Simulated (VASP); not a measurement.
# TiO2 (C2/m) in VASP: single point with PBE

Aim: the single point of TiO2 with PBE.

All numbers are computed with VASP 6.6.1; they aren't measurements. Logs are shortened: lines on timing, memory, paths and dates and some standing lists are left out, and cuts for length are marked.

**1. The cell of the first run**

Symmetry: C2/m, No. 12, monoclinic system. The conventional cell has a = 6.465 Å, b = 6.529 Å, c = 2.959 Å, α = 90.00°, β = 90.81°, γ = 90.00°. Ti (site symmetry 2/m) has 6 O at 1.95 to 1.98 Å within 2.6 Å. Ti (site symmetry 2/m) has 6 O at 1.93 to 2.00 Å within 2.6 Å. Within 2.6 Å of O (site symmetry m) lie 3 Ti at 1.93 to 1.98 Å and 1 O at 2.51 Å. Within 2.6 Å of O (site symmetry 2) lie 3 Ti at 1.95 to 2.00 Å and 1 O at 2.53 Å.

**2. Single point, PBE (equal xy, yz and zx shear strains of -1 %)**

File INCAR:

```
PREC     = Accurate       # precision mode
ENCUT    = 520            # plane-wave cutoff, eV
EDIFF    = 1E-6           # SCF threshold, eV
ISMEAR   = -1             # smearing method
SIGMA    = 0.05           # smearing width, eV
LREAL    = False          # projectors in reciprocal space
LASPH    = True           # aspherical terms in the spheres
NELM     = 100            # most SCF steps
ALGO     = Normal         # electronic algorithm
ISIF     = 2              # what is computed and relaxed
LWAVE    = False          # write WAVECAR
LCHARG   = False          # write CHGCAR
GGA      = PE             # functional
NBANDS   = 33             # bands
```

File KPOINTS:

```
regular mesh
0
Gamma
  7 7 10
```

File POSCAR:

```
TiO2
1.0
    4.5940000000     -0.0229700000     -0.0229700000
   -0.0229700000      4.5940000000     -0.0229700000
   -0.0147950000     -0.0147950000      2.9590000000
Ti O
2 4
Direct
    0.0000000000      0.0000000000      0.0000000000
    0.5000000000      0.5000000000      0.5000000000
    0.3060000000      0.3060000000      0.0000000000
    0.1940000000      0.8060000000      0.5000000000
    0.6940000000      0.6940000000      0.0000000000
    0.8060000000      0.1940000000      0.5000000000
```

Potentials or basis: VASP PAW PBE potentials, release 64 (Ti_sv, O).

Run with:

```bash
$ cat potpaw_PBE.64/Ti_sv/POTCAR potpaw_PBE.64/O/POTCAR > POTCAR
$ mpirun -np 1 vasp_std > vasp.out
```

OUTCAR:

```text
PREC = Accurate
   ENCUT = 520
   EDIFF = 1E-6
   ISMEAR = -1
   LREAL = False
   LASPH = True
   NELM = 100
   ISIF = 2
   GGA = PE

 ion  position               nearest neighbor table
   1  0.000  0.000  0.000-   4 1.95   6 1.95   4 1.95   6 1.95   5 1.98   3 1.98
   2  0.500  0.500  0.500-   5 1.93   3 1.93   3 1.95   5 1.95   4 2.00   6 2.00
   3  0.306  0.306  0.000-   2 1.93   2 1.95   1 1.98
   4  0.194  0.806  0.500-   1 1.95   1 1.95   2 2.00
   5  0.694  0.694  0.000-   2 1.93   2 1.95   1 1.98
   6  0.806  0.194  0.500-   1 1.95   1 1.95   2 2.00

  LATTYP: Found a base centered monoclinic cell.
 ALAT       =     8.7023240109
 B/A-ratio  =     0.7503032044
 C/A-ratio  =     0.3400326132
 COS(beta)  =    -0.6695337857

  Lattice vectors:

 A1 = (  -4.5792050000,   0.0377650000,  -2.9360300000)
 A2 = (   0.0377650000,  -4.5792050000,  -2.9360300000)
 A3 = (  -0.0147950000,  -0.0147950000,   2.9590000000)

Analysis of symmetry for initial positions (statically):
=====================================================================
 Subroutine PRICEL returns:
 Original cell was already a primitive cell.

 Routine SETGRP: Setting up the symmetry group for a
 base centered monoclinic supercell.

 Subroutine GETGRP returns: Found  4 space group operations
 (whereof  4 operations were pure point group operations)
 out of a pool of  4 trial point group operations.

The static configuration has the point symmetry C_2h.

Analysis of symmetry for dynamics (positions and initial velocities):
=====================================================================
 Subroutine PRICEL returns:
 Original cell was already a primitive cell.

 Routine SETGRP: Setting up the symmetry group for a
 base centered monoclinic supercell.

 Subroutine GETGRP returns: Found  4 space group operations
 (whereof  4 operations were pure point group operations)
 out of a pool of  4 trial point group operations.

The dynamic configuration has the point symmetry C_2h.

 Subroutine INISYM returns: Found  4 space group operations
 (whereof  4 operations are pure point group operations),
 and found     1 'primitive' translations

----------------------------------------------------------------------------------------

                                     Primitive cell

  volume of cell :      62.4445

  direct lattice vectors                    reciprocal lattice vectors
     4.594000000 -0.022970000 -0.022970000     0.217686168  0.001093900  0.001093900
    -0.022970000  4.594000000 -0.022970000     0.001093900  0.217686168  0.001093900
    -0.014795000 -0.014795000  2.959000000     0.001698337  0.001698337  0.337968994

  length of vectors
     4.594114849  4.594114849  2.959073974     0.217691664  0.217691664  0.337977528

  position of ions in fractional coordinates (direct lattice)
     0.000000000  0.000000000  0.000000000
     0.500000000  0.500000000  0.500000000
     0.306000000  0.306000000  0.000000000
     0.194000000  0.806000000  0.500000000
     0.694000000  0.694000000  0.000000000
     0.806000000  0.194000000  0.500000000

  ion indices of the primitive-cell ions
   primitive index   ion index
                 1           1
                 2           2
                 3           3
                 4           4
                 5           5
                 6           6

----------------------------------------------------------------------------------------

 KPOINTS: regular mesh

Automatic generation of k-mesh.
 Grid dimensions read from file:
 generate k-points for:    7    7   10

 Generating k-lattice:

  Cartesian coordinates                     Fractional coordinates (reciprocal lattice)
     0.031098024  0.000156271  0.000156271     0.142857143  0.000000000  0.000000000
     0.000156271  0.031098024  0.000156271     0.000000000  0.142857143  0.000000000
     0.000169834  0.000169834  0.033796899     0.000000000  0.000000000  0.100000000

  Length of vectors
     0.031098809  0.031098809  0.033797753

  Shift w.r.t. Gamma in fractional coordinates (k-lattice)
     0.000000000  0.000000000  0.000000000

 Subroutine IBZKPT returns following result:
 ===========================================

 Found    144 irreducible k-points:

 Following reciprocal coordinates:
            Coordinates               Weight
  0.000000  0.000000  0.000000      1.000000
  0.142857 -0.000000  0.000000      4.000000
  0.285714 -0.000000  0.000000      4.000000
  0.428571 -0.000000  0.000000      4.000000
  0.142857  0.142857  0.000000      2.000000
  0.285714  0.142857  0.000000      4.000000
[... 16 lines left out ...]
 -0.142857 -0.000000  0.100000      4.000000
  0.142857  0.142857  0.100000      2.000000
 [... further k-points ...]
   k-points           NKPTS =    144   k-points in BZ     NKDIM =    144   number of bands    NBANDS=     33
   number of dos      NEDOS =    301   number of ions     NIONS =      6
   total plane-waves  NPLWV =  31104
   dimension x,y,z NGX =    36 NGY =   36 NGZ =   24
   dimension x,y,z NGXF=    72 NGYF=   72 NGZF=   48
   ions per type =               2   4
   NGX,Y,Z   is equivalent  to a cutoff of  13.03, 13.03, 13.48 a.u.
   NGXF,Y,Z  is equivalent  to a cutoff of  26.05, 26.05, 26.97 a.u.
 SYSTEM =  unknown system
   PREC   = accura    normal or accurate (medium, high low for compatibility)
   ISTART =      0    job   : 0-new  1-cont  2-samecut
   ICHARG =      2    charge: 1-file 2-atom 10-const
   ISPIN  =      1    spin polarized calculation?
   LNONCOLLINEAR =      F non collinear calculations
   LSORBIT =      F    spin-orbit coupling
   LASPH  =      T    aspherical Exc in radial PAW
   ENCUT  =  520.0 eV  38.22 Ry    6.18 a.u.   8.54  8.54  5.50*2*pi/ulx,y,z
   NELM   =    100;   NELMIN=  2; NELMDL= -5     # of ELM steps
   EDIFF  = 0.1E-05   stopping-criterion for ELM
   LREAL  =      F    real-space projection
   EDIFFG = 0.1E-04   stopping-criterion for IOM
   NSW    =      0    number of steps for IOM
   IBRION =     -1    ionic relax: 0-MD 1-quasi-New 2-CG
   NFREE  =      0    steps in history (QN), initial steepest desc. (CG)
   ISIF   =      2    stress and relaxation
   ISYM   =      2    0-nonsym 1-usesym 2-fastsym
   POTIM  = 0.5000    time-step for ionic-motion
   TEBEG  =    0.0;   TEEND  =   0.0 temperature during run
   PSTRESS=    0.0 pullay stress
   NELECT =      48.0000    total number of electrons
   NUPDOWN=      -1.0000    fix difference up-down
   EMIN   =  10.00;   EMAX   =-10.00  energy-range for DOS
   EFERMI =   0.00;   METHOD = LEGACY
   ISMEAR =    -1;   SIGMA  =   0.05  broadening in eV -4-tet -1-fermi 0-gaus
   EFERMI_NEDOS =   21; number of points for ismear=-14 and -15
   IALGO  =     38    algorithm
   IMIX   =      4    mixing-type and parameters
     AMIX     =   0.40;   BMIX     =  1.00
     AMIX_MAG =   1.60;   BMIX_MAG =  1.00
  volume/ion in A,a.u.               =      10.41        70.23
  Fermi-wavevector in a.u.,A,eV,Ry     =   1.499652  2.833931 30.598905  2.248956
  Thomas-Fermi vector in A             =   2.611254
   LORBIT       =      0    0 simple, 1 ext, 2 COOP (PROOUT), +10 PAW based schemes
   GGA     = PE    functional components
   LHFCALC =     F    Hartree Fock is set to
   AEXX    =    0.0000 exact exchange contribution
   IVDW    =     0    specifies the selected vdW correction
   LEPSILON=     F    determine dielectric tensor
   LRPA    =     F    only Hartree local field effects (RPA)
 non-spin polarized calculation
  energy-cutoff  :      520.00
  volume of cell :       62.44
 maximum number of plane-waves:      1698
 NGX is ok and might be reduce to    36

 number of electron      48.0000022 magnetization

 Free energy of the ion-electron system (eV)
  ---------------------------------------------------
  ext. energy  EPLUGINS =         0.00000000
  ---------------------------------------------------
  free energy    TOTEN  =       -53.62961935 eV

  energy without entropy =      -53.62961935  energy(sigma->0) =      -53.62961935

 E-fermi :   5.7503     XC(G=0): -11.4084

 val. band max:        4.8263312116   @ k =   0.0000   0.0000   0.0000
 cond. band min:       6.7357372808   @ k =   0.0000   0.0000   0.0000
 fundamental gap:      1.9094060692
 Fermi energy:         5.7503404174

 k-point     1 :       0.0000    0.0000    0.0000
  band No.  band energies     occupation
      1     -52.0749      2.00000
      2     -52.0325      2.00000
      3     -28.3934      2.00000
      4     -28.3545      2.00000
      5     -28.2050      2.00000
      6     -28.2027      2.00000
[... 25 lines left out ...]
     32      11.4816      0.00000
     33      11.5537      0.00000

 k-point     2 :       0.1429   -0.0000    0.0000
  band No.  band energies     occupation
      1     -52.0746      2.00000
      2     -52.0328      2.00000
      3     -28.3870      2.00000
      4     -28.3478      2.00000
      5     -28.2125      2.00000
      6     -28.2099      2.00000
[... 25 lines left out ...]
     32      11.4224      0.00000
     33      11.4916      0.00000

 k-point     3 :       0.2857   -0.0000    0.0000
  band No.  band energies     occupation
      1     -52.0738      2.00000
      2     -52.0336      2.00000
      3     -28.3701      2.00000
      4     -28.3290      2.00000
      5     -28.2332      2.00000
      6     -28.2284      2.00000
[... 25 lines left out ...]
     32      11.2806      0.00000
     33      11.3469      0.00000

 k-point     4 :       0.4286   -0.0000    0.0000
  band No.  band energies     occupation
      1     -52.0732      2.00000
      2     -52.0342      2.00000
      3     -28.3523      2.00000
      4     -28.3037      2.00000
      5     -28.2596      2.00000
      6     -28.2477      2.00000
[... 25 lines left out ...]
     32      11.1659      0.00000
     33      11.2081      0.00000

 k-point     5 :       0.1429    0.1429    0.0000
  band No.  band energies     occupation
      1     -52.0743      2.00000
      2     -52.0331      2.00000
      3     -28.3684      2.00000
      4     -28.3570      2.00000
      5     -28.2297      2.00000
      6     -28.2034      2.00000
[... 604 lines left out ...]
 k-point    22 :      -0.2857    0.0000    0.1000
  band No.  band energies     occupation
      1     -52.0699      2.00000
      2     -52.0298      2.00000
      3     -28.3611      2.00000
      4     -28.3199      2.00000
      5     -28.2369      2.00000
      6     -28.2311      2.00000
[... 25 lines left out ...]
     32      10.9975      0.00000
     33      11.1511      0.00000

 k-point    23 :      -0.1429   -0.0000    0.1000
  band No.  band energies     occupation
      1     -52.0706      2.00000
      2     -52.0291      2.00000
      3     -28.3765      2.00000
      4     -28.3376      2.00000
      5     -28.2221      2.00000
      6     -28.2108      2.00000
[... 25 lines left out ...]
     32      11.2228      0.00000
     33      11.3009      0.00000

 k-point    24 :       0.1429    0.1429    0.1000
  band No.  band energies     occupation
      1     -52.0703      2.00000
      2     -52.0295      2.00000
      3     -28.3568      2.00000
      4     -28.3463      2.00000
      5     -28.2379      2.00000
      6     -28.2079      2.00000
[... 25 lines left out ...]
     32      11.1106      0.00000
     33      11.3238      0.00000

 [... further k-points ...]
[... 5 lines left out ...]
  --------------------------------------------------------------------------------------
  -------------------------------------------------------------------------------------
  Total        2.4574216      2.4574216      2.2779597      0.8979551      0.5883431      0.5883434
  in kB       63.0515819     63.0515819     58.4470174     23.0393885     15.0954831     15.0954890
  external PRESSURE =      61.5167271 kB  Pullay stress =       0.0000000 kB

 VOLUME and BASIS-vectors are now :
 -----------------------------------------------------------------------------
  energy-cutoff  :      520.00
  volume of cell :       62.44
      direct lattice vectors                 reciprocal lattice vectors
     4.594000000 -0.022970000 -0.022970000     0.217686168  0.001093900  0.001093900
    -0.022970000  4.594000000 -0.022970000     0.001093900  0.217686168  0.001093900
    -0.014795000 -0.014795000  2.959000000     0.001698337  0.001698337  0.337968994

 POSITION                                       TOTAL-FORCE (eV/Angst)
 -----------------------------------------------------------------------------------
      0.00000      0.00000      0.00000        -0.000000      0.000000     -0.000000
      2.27812      2.27812      1.45653         0.000000      0.000000     -0.000000
      1.39874      1.39874     -0.01406        -0.180966     -0.180966     -0.122813
      0.86532      3.69091      1.45653         0.193302     -0.193302     -0.000000
      3.17229      3.17229     -0.03188         0.180966      0.180966      0.122813
      3.69091      0.86532      1.45653        -0.193302      0.193302     -0.000000
 -----------------------------------------------------------------------------------
    total drift:                               -0.000000      0.000000      0.000000

  FREE ENERGIE OF THE ION-ELECTRON SYSTEM (eV)
  ---------------------------------------------------
  free  energy   TOTEN  =       -53.6296193468 eV

  energy  without entropy=      -53.6296193465  energy(sigma->0) =      -53.62961935
```

It took 4.4 min on 1 thread of AMD EPYC 7R43 (Zen 3), shared host; peak memory 0.3 GiB.

Results:

```
Free energy            : -53.6296 eV
Pressure               : 6.2 GPa
Largest force          : 0.284 eV/Å
Band gap on the k mesh : 1.91 eV
```

Forces on the atoms (eV/Å):
```
Ti   0.000  0.000  0.000
Ti   0.000  0.000  0.000
O   -0.181 -0.181 -0.123
O    0.193 -0.193  0.000
O    0.181  0.181  0.123
O   -0.193  0.193  0.000
```

Levels at points of the mesh, in eV from the valence-band top:
```tsv
k point	band 21	band 22	band 23	band 24	band 25	band 26	band 27	band 28
(0.00, 0.00, 0.00)	-0.69	-0.44	-0.40	0.00	1.91	2.24	2.44	2.51
(0.00, 0.00, 0.50)	-2.36	-2.30	-1.46	-1.36	2.93	2.99	3.13	3.21
```

Caveat: the cell differs from its parent crystal (equal xy, yz and zx shear strains of -1 %); the cell stands under pressure. A k mesh can miss the band edges.
